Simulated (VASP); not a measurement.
Here is a VASP 6.6.1 calculation.

INCAR

```
PREC = Accurate
ENCUT = 520
EDIFF = 1E-6
ISMEAR = 0
SIGMA = 0.1
LREAL = F
LASPH = T
NELM = 60
ALGO = Normal
ISIF = 2
LWAVE = F
LCHARG = T
GGA = PE
LELF = T
LVHAR = T
NBANDS = 22
```

File KPOINTS:

```
Automatic mesh
0
Gamma
  11 11 7
```

POSCAR

```
Cd2S
1.0
    3.9626700490      0.0000000000      0.0000000000
   -1.9813350245      3.4317729293      0.0000000000
    0.0000000000      0.0000000000      5.8091920000
Cd S
2 1
Direct
    0.3259980000      0.6588130000      0.9341010000
    0.6845870000      0.3509070000      0.5721140000
    0.3188960000      0.6570270000      0.3586720000
```

Potentials or basis: VASP PAW PBE potentials, release 64 (Cd, S).

Launch:

```console
$ cat potpaw_PBE.64/Cd/POTCAR potpaw_PBE.64/S/POTCAR > POTCAR
$ mpirun -np 1 vasp_std > vasp.out
```

(1) What does it give for the pressure?

(2) What does it give for the band gap on the k mesh?

Results:

(1) 0.5 GPa.

(2) 0.31 eV (least direct gap 0.67 eV).

The PBE single point behind this (3 atoms in its input) took 7.8 min of wall time on one MPI rank of Intel Xeon 8259CL. The host was shared with other jobs, which can slow a run.
